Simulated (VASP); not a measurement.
# SiO2 (I-42d) in VASP: further runs

Runs on SiO2. Level: LDA. Tasks: single point.

All numbers are computed with VASP 6.6.1; they aren't measurements. Logs are shortened: lines on timing, memory, paths and dates and some standing lists are left out, and cuts for length are marked.

**1. The cell of the first run**

It takes space group I-42d (No. 122, tetragonal). The conventional cell has a = 4.748 Å, b = 4.748 Å, c = 7.488 Å, α = 90.00°, β = 90.00°, γ = 90.00°. Within 2.2 Å of Si (site symmetry -4) lie 4 O at 1.62 Å. O (site symmetry 2) has 2 Si at 1.62 Å within 2.2 Å.

**2. Single point, LDA**

INCAR reads:

```
  PREC = Accurate
  ENCUT = 600
  EDIFF = 1E-6
  ISMEAR = 0
  SIGMA = 0.01
  LREAL = F
  LASPH = T
  NELM = 120
  ALGO = Normal
  ISIF = 2
  LWAVE = F
  LCHARG = F
  GGA = CA
  NBANDS = 25
  GGA_COMPAT = F
```

KPOINTS reads:

```
regular mesh
0
Gamma
  5 5 5
```

POSCAR reads:

```
SiO2
1.0
   -2.3740500000      2.3740500000      3.7440000000
    2.3740500000     -2.3740500000      3.7440000000
    2.3740500000      2.3740500000     -3.7440000000
Si O
2 4
Direct
    0.0000000000      0.0000000000      0.0000000000
    0.7500000000      0.2500000000      0.5000000000
    0.9983800000      0.6250000000      0.8733800000
    0.3750000000      0.2483800000      0.3733800000
    0.7516200000      0.1250000000      0.1266200000
    0.8750000000      0.0016200000      0.6266200000
```

Potentials or basis: VASP PAW LDA potentials, release 64 (Si, O).

Launch:

```console
> cat potpaw_LDA.64/Si/POTCAR potpaw_LDA.64/O/POTCAR > POTCAR
> mpirun -np 1 vasp_std > vasp.out
```

OUTCAR:

```text
PREC = Accurate
   ENCUT = 600
   EDIFF = 1E-6
   ISMEAR = 0
   LREAL = F
   LASPH = T
   NELM = 120
   ISIF = 2
   GGA = CA

 ion  position               nearest neighbor table
   1  0.000  0.000  0.000-   3 1.62   4 1.62   5 1.62   6 1.62   2 3.02   2 3.02   2 3.02   2 3.02

   2  0.750  0.250  0.500-   3 1.62   4 1.62   5 1.62   6 1.62   1 3.02   1 3.02   1 3.02   1 3.02

   3  0.998  0.625  0.873-   1 1.62   2 1.62
   4  0.375  0.248  0.373-   1 1.62   2 1.62
   5  0.752  0.125  0.127-   1 1.62   2 1.62
   6  0.875  0.002  0.627-   1 1.62   2 1.62

  LATTYP: Found a body centered tetragonal cell.
 ALAT       =     4.7481000000
 C/A-ratio  =     1.5770518734

  Lattice vectors:

 A1 = (  -2.3740500000,   2.3740500000,   3.7440000000)
 A2 = (   2.3740500000,  -2.3740500000,   3.7440000000)
 A3 = (   2.3740500000,   2.3740500000,  -3.7440000000)

Analysis of symmetry for initial positions (statically):
=====================================================================
 Subroutine PRICEL returns:
 Original cell was already a primitive cell.

 Routine SETGRP: Setting up the symmetry group for a
 body centered tetragonal supercell.

 Subroutine GETGRP returns: Found  8 space group operations
 (whereof  4 operations were pure point group operations)
 out of a pool of 16 trial point group operations.

The static configuration has the point symmetry S_4 .
 The point group associated with its full space group is D_2d.

Analysis of symmetry for dynamics (positions and initial velocities):
=====================================================================
 Subroutine PRICEL returns:
 Original cell was already a primitive cell.

 Routine SETGRP: Setting up the symmetry group for a
 body centered tetragonal supercell.

 Subroutine GETGRP returns: Found  8 space group operations
 (whereof  4 operations were pure point group operations)
 out of a pool of 16 trial point group operations.

The dynamic configuration has the point symmetry S_4 .
 The point group associated with its full space group is D_2d.

 Subroutine INISYM returns: Found  8 space group operations
 (whereof  4 operations are pure point group operations),
 and found     1 'primitive' translations

----------------------------------------------------------------------------------------

                                     Primitive cell

  volume of cell :      84.4064

  direct lattice vectors                    reciprocal lattice vectors
    -2.374050000  2.374050000  3.744000000     0.000000000  0.210610560  0.133547009
     2.374050000 -2.374050000  3.744000000     0.210610560  0.000000000  0.133547009
     2.374050000  2.374050000 -3.744000000     0.210610560  0.210610560  0.000000000

  length of vectors
     5.028892801  5.028892801  5.028892801     0.249382460  0.249382460  0.297848310

  position of ions in fractional coordinates (direct lattice)
     0.000000000  0.000000000  0.000000000
     0.750000000  0.250000000  0.500000000
     0.998380000  0.625000000  0.873380000
     0.375000000  0.248380000  0.373380000
     0.751620000  0.125000000  0.126620000
     0.875000000  0.001620000  0.626620000

  ion indices of the primitive-cell ions
   primitive index   ion index
                 1           1
                 2           2
                 3           3
                 4           4
                 5           5
                 6           6

----------------------------------------------------------------------------------------

 KPOINTS: regular mesh

Automatic generation of k-mesh.
 Grid dimensions read from file:
 generate k-points for:    5    5    5

 Generating k-lattice:

  Cartesian coordinates                     Fractional coordinates (reciprocal lattice)
     0.000000000  0.042122112  0.026709402     0.200000000  0.000000000  0.000000000
     0.042122112  0.000000000  0.026709402     0.000000000  0.200000000  0.000000000
     0.042122112  0.042122112  0.000000000     0.000000000  0.000000000  0.200000000

  Length of vectors
     0.049876492  0.049876492  0.059569662

  Shift w.r.t. Gamma in fractional coordinates (k-lattice)
     0.000000000  0.000000000  0.000000000

 Subroutine IBZKPT returns following result:
 ===========================================

 Found     18 irreducible k-points:

 Following reciprocal coordinates:
            Coordinates               Weight
  0.000000  0.000000  0.000000      1.000000
  0.200000  0.000000  0.000000      8.000000
  0.400000  0.000000 -0.000000      8.000000
  0.200000  0.200000  0.000000      8.000000
  0.400000  0.200000 -0.000000     16.000000
 -0.400000  0.200000  0.000000     16.000000
[... 10 lines left out ...]
 -0.400000  0.400000  0.400000      4.000000
 -0.400000 -0.400000  0.400000      2.000000
   k-points           NKPTS =     18   k-points in BZ     NKDIM =     18   number of bands    NBANDS=     25
   number of dos      NEDOS =    301   number of ions     NIONS =      6
   total plane-waves  NPLWV =  64000
   dimension x,y,z NGX =    40 NGY =   40 NGZ =   40
   dimension x,y,z NGXF=    80 NGYF=   80 NGZF=   80
   ions per type =               2   4
   NGX,Y,Z   is equivalent  to a cutoff of  13.22, 13.22, 13.22 a.u.
   NGXF,Y,Z  is equivalent  to a cutoff of  26.45, 26.45, 26.45 a.u.
 SYSTEM =  unknown system
   PREC   = accura    normal or accurate (medium, high low for compatibility)
   ISTART =      0    job   : 0-new  1-cont  2-samecut
   ICHARG =      2    charge: 1-file 2-atom 10-const
   ISPIN  =      1    spin polarized calculation?
   LNONCOLLINEAR =      F non collinear calculations
   LSORBIT =      F    spin-orbit coupling
   LASPH  =      T    aspherical Exc in radial PAW
   ENCUT  =  600.0 eV  44.10 Ry    6.64 a.u.  10.04 10.04 10.04*2*pi/ulx,y,z
   NELM   =    120;   NELMIN=  2; NELMDL= -5     # of ELM steps
   EDIFF  = 0.1E-05   stopping-criterion for ELM
   LREAL  =      F    real-space projection
   EDIFFG = 0.1E-04   stopping-criterion for IOM
   NSW    =      0    number of steps for IOM
   IBRION =     -1    ionic relax: 0-MD 1-quasi-New 2-CG
   NFREE  =      0    steps in history (QN), initial steepest desc. (CG)
   ISIF   =      2    stress and relaxation
   ISYM   =      2    0-nonsym 1-usesym 2-fastsym
   POTIM  = 0.5000    time-step for ionic-motion
   TEBEG  =    0.0;   TEEND  =   0.0 temperature during run
   PSTRESS=    0.0 pullay stress
   NELECT =      32.0000    total number of electrons
   NUPDOWN=      -1.0000    fix difference up-down
   EMIN   =  10.00;   EMAX   =-10.00  energy-range for DOS
   EFERMI =   0.00;   METHOD = LEGACY
   ISMEAR =     0;   SIGMA  =   0.01  broadening in eV -4-tet -1-fermi 0-gaus
   EFERMI_NEDOS =   21; number of points for ismear=-14 and -15
   IALGO  =     38    algorithm
   IMIX   =      4    mixing-type and parameters
     AMIX     =   0.40;   BMIX     =  1.00
     AMIX_MAG =   1.60;   BMIX_MAG =  1.00
  volume/ion in A,a.u.               =      14.07        94.93
  Fermi-wavevector in a.u.,A,eV,Ry     =   1.184858  2.239057 19.101062  1.403888
  Thomas-Fermi vector in A             =   2.321064
   LORBIT       =      0    0 simple, 1 ext, 2 COOP (PROOUT), +10 PAW based schemes
   GGA     = CA    functional components
   LHFCALC =     F    Hartree Fock is set to
   AEXX    =    0.0000 exact exchange contribution
   IVDW    =     0    specifies the selected vdW correction
   LEPSILON=     F    determine dielectric tensor
   LRPA    =     F    only Hartree local field effects (RPA)
 non-spin polarized calculation
 Gauss-broadening in eV      SIGMA  =   0.01
  energy-cutoff  :      600.00
  volume of cell :       84.41
 maximum number of plane-waves:      2842
   NGX = 21   NGY = 21   NGZ = 21

 number of electron      32.0000013 magnetization

 Free energy of the ion-electron system (eV)
  ---------------------------------------------------
  ext. energy  EPLUGINS =         0.00000000
  ---------------------------------------------------
  free energy    TOTEN  =       -51.83966432 eV

  energy without entropy =      -51.83966432  energy(sigma->0) =      -51.83966432

 E-fermi :  -0.3031     XC(G=0):  -9.1265

 val. band max:       -0.3790617567   @ k =   0.0000   0.0000   0.0000
 cond. band min:       5.4396251878   @ k =   0.0000   0.0000   0.0000
 fundamental gap:      5.8186869445
 Fermi energy:        -0.3030989033

 k-point     1 :       0.0000    0.0000    0.0000
  band No.  band energies     occupation
      1     -19.2380      2.00000
      2     -17.0474      2.00000
      3     -17.0255      2.00000
      4     -17.0255      2.00000
      5      -9.2187      2.00000
      6      -5.6960      2.00000
[... 17 lines left out ...]
     24      13.0188      0.00000
     25      13.4033      0.00000

 k-point     2 :       0.2000    0.0000    0.0000
  band No.  band energies     occupation
      1     -19.1114      2.00000
      2     -17.2421      2.00000
      3     -17.0558      2.00000
      4     -17.0275      2.00000
      5      -8.9372      2.00000
      6      -5.8145      2.00000
[... 17 lines left out ...]
     24      12.6656      0.00000
     25      13.2020      0.00000

 k-point     3 :       0.4000    0.0000   -0.0000
  band No.  band energies     occupation
      1     -18.8288      2.00000
      2     -17.6494      2.00000
      3     -17.0727      2.00000
      4     -17.0414      2.00000
      5      -8.3974      2.00000
      6      -6.1082      2.00000
[... 384 lines left out ...]
 k-point    17 :      -0.4000    0.4000    0.4000
  band No.  band energies     occupation
      1     -18.3790      2.00000
      2     -18.1903      2.00000
      3     -17.0838      2.00000
      4     -17.0562      2.00000
      5      -7.3938      2.00000
      6      -6.9803      2.00000
[... 17 lines left out ...]
     24      12.9463      0.00000
     25      12.9898      0.00000

 k-point    18 :      -0.4000   -0.4000    0.4000
  band No.  band energies     occupation
      1     -18.6079      2.00000
      2     -17.9525      2.00000
      3     -17.0590      2.00000
      4     -17.0590      2.00000
      5      -7.7685      2.00000
      6      -6.5950      2.00000
[... 17 lines left out ...]
     24      12.7909      0.00000
     25      13.0050      0.00000

------------------------ aborting loop because EDIFF is reached ----------------------------------------

  FORCE on cell =-STRESS in cart. coord.  units (eV):
  Direction    XX          YY          ZZ          XY          YZ          ZX
  --------------------------------------------------------------------------------------
  -------------------------------------------------------------------------------------
  Total       -1.0389920     -1.0389920     -2.0472618      0.0000000      0.0000000      0.0000000
  in kB      -19.7218313    -19.7218313    -38.8605018      0.0000000      0.0000000      0.0000000
  external PRESSURE =     -26.1013881 kB  Pullay stress =       0.0000000 kB

 VOLUME and BASIS-vectors are now :
 -----------------------------------------------------------------------------
  energy-cutoff  :      600.00
  volume of cell :       84.41
      direct lattice vectors                 reciprocal lattice vectors
    -2.374050000  2.374050000  3.744000000     0.000000000  0.210610560  0.133547009
     2.374050000 -2.374050000  3.744000000     0.210610560  0.000000000  0.133547009
     2.374050000  2.374050000 -3.744000000     0.210610560  0.210610560  0.000000000

 POSITION                                       TOTAL-FORCE (eV/Angst)
 -----------------------------------------------------------------------------------
      0.00000      0.00000      0.00000         0.000000     -0.000000     -0.000000
      0.00000      2.37405      1.87200         0.000000     -0.000000      0.000000
      1.18702      2.95987      2.80800        -0.000000     -0.257940      0.000000
      0.58582      1.18702      0.93600        -0.257940     -0.000000      0.000000
     -1.18702      1.78823      2.80800         0.000000      0.257940     -0.000000
     -0.58582      3.56107      0.93600         0.257940      0.000000     -0.000000
 -----------------------------------------------------------------------------------
    total drift:                                0.000002      0.000002      0.000003

  FREE ENERGIE OF THE ION-ELECTRON SYSTEM (eV)
  ---------------------------------------------------
  free  energy   TOTEN  =       -51.8396643194 eV

  energy  without entropy=      -51.8396643194  energy(sigma->0) =      -51.83966432
```

Wall time 38 s (1 thread of Intel Xeon (Emerald Rapids), shared host); peak memory 0.21 GiB.

What came out:

| Quantity | Value |
| --- | --- |
| Free energy | -51.8397 eV |
| Pressure | -2.6 GPa |
| Largest force | 0.258 eV/Å |
| Band gap on the k mesh | 5.82 eV |

Forces on the atoms (eV/Å):
```
Si   0.000  0.000  0.000
Si   0.000  0.000  0.000
O    0.000 -0.258  0.000
O   -0.258  0.000  0.000
O    0.000  0.258  0.000
O    0.258  0.000  0.000
```

Stress tensor (GPa, compression positive):
```
-1.97  0.00  0.00
 0.00 -1.97  0.00
 0.00  0.00 -3.89
```

**3. Single point, LDA**

INCAR reads:

```
SYSTEM = SiO2
ALGO     = Normal         ! electronic algorithm
EDIFF    = 1E-6           ! SCF threshold, eV
ENCUT    = 600            ! plane-wave cutoff, eV
GGA      = CA             ! functional
GGA_COMPAT= .False.      
ISIF     = 2              ! what is computed and relaxed
ISMEAR   = 0              ! smearing method
LASPH    = .True.         ! aspherical terms in the spheres
LCHARG   = .False.        ! write CHGCAR
LREAL    = .False.        ! projectors in reciprocal space
LWAVE    = .False.        ! write WAVECAR
NBANDS   = 25             ! bands
NELM     = 120            ! most SCF steps
PREC     = Accurate       ! precision mode
SIGMA    = 0.01           ! smearing width, eV
```

KPOINTS reads:

```
k-points
0
Gamma
  4 4 4
  0 0 0
```

POSCAR is that of step 2.

Potentials or basis: VASP PAW LDA potentials, release 64 (Si, O).

Launch:

```console
> cat potpaw_LDA.64/Si/POTCAR potpaw_LDA.64/O/POTCAR > POTCAR
> mpirun -np 1 vasp_std > vasp.out
```

OUTCAR:

```text
SYSTEM = SiO2
   EDIFF = 1E-6
   ENCUT = 600
   GGA = CA
   ISIF = 2
   ISMEAR = 0
   LASPH = .True.
   LREAL = .False.
   NELM = 120
   PREC = Accurate

 ion  position               nearest neighbor table
   1  0.000  0.000  0.000-   3 1.62   4 1.62   5 1.62   6 1.62   2 3.02   2 3.02   2 3.02   2 3.02

   2  0.750  0.250  0.500-   3 1.62   4 1.62   5 1.62   6 1.62   1 3.02   1 3.02   1 3.02   1 3.02

   3  0.998  0.625  0.873-   1 1.62   2 1.62
[... 562 lines left out ...]
  -------------------------------------------------------------------------------------
  Total       -1.0383075     -1.0383075     -2.0465628      0.0000000     -0.0000000      0.0000000
  in kB      -19.7088386    -19.7088386    -38.8472343      0.0000000     -0.0000000      0.0000000
  external PRESSURE =     -26.0883038 kB  Pullay stress =       0.0000000 kB

 VOLUME and BASIS-vectors are now :
 -----------------------------------------------------------------------------
  energy-cutoff  :      600.00
  volume of cell :       84.41
      direct lattice vectors                 reciprocal lattice vectors
    -2.374050000  2.374050000  3.744000000     0.000000000  0.210610560  0.133547009
     2.374050000 -2.374050000  3.744000000     0.210610560  0.000000000  0.133547009
     2.374050000  2.374050000 -3.744000000     0.210610560  0.210610560  0.000000000

 POSITION                                       TOTAL-FORCE (eV/Angst)
 -----------------------------------------------------------------------------------
      0.00000      0.00000      0.00000        -0.000000      0.000000     -0.000000
      0.00000      2.37405      1.87200        -0.000000      0.000000     -0.000000
      1.18702      2.95987      2.80800        -0.000000     -0.257931     -0.000000
      0.58582      1.18702      0.93600        -0.257931      0.000000     -0.000000
     -1.18702      1.78823      2.80800        -0.000000      0.257931      0.000000
     -0.58582      3.56107      0.93600         0.257931      0.000000      0.000000
 -----------------------------------------------------------------------------------
    total drift:                                0.000002      0.000002      0.000003

  FREE ENERGIE OF THE ION-ELECTRON SYSTEM (eV)
  ---------------------------------------------------
  free  energy   TOTEN  =       -51.8394974436 eV

  energy  without entropy=      -51.8394974436  energy(sigma->0) =      -51.83949744
```

stdout:

```text
POSCAR found type information on POSCAR SiO
 POSCAR found :  2 types and       6 ions
 scaLAPACK will be used
 LDA part: xc-table for (Slater(with rela. corr.)+CA(PZ))
 , standard interpolation
 POSCAR, INCAR and KPOINTS ok, starting setup
 FFT: planning ... GRIDC
 FFT: planning ... GRID_SOFT
 FFT: planning ... GRID
 WAVECAR not read
 entering main loop
```

Wall time 63 s (1 thread of Intel Xeon 8481C, shared host); peak memory 0.2 GiB.

What came out:

* Free energy: -51.8395 eV
* Pressure: -2.6 GPa
* Largest force: 0.258 eV/Å
* Band gap on the k mesh: 5.82 eV

Forces in eV/Å, atoms in the order of the input:
```
Si   0.000  0.000  0.000
Si   0.000  0.000  0.000
O    0.000 -0.258  0.000
O   -0.258  0.000  0.000
O    0.000  0.258  0.000
O    0.258  0.000  0.000
```

As with any semilocal functional, this LDA gap is likely too small.
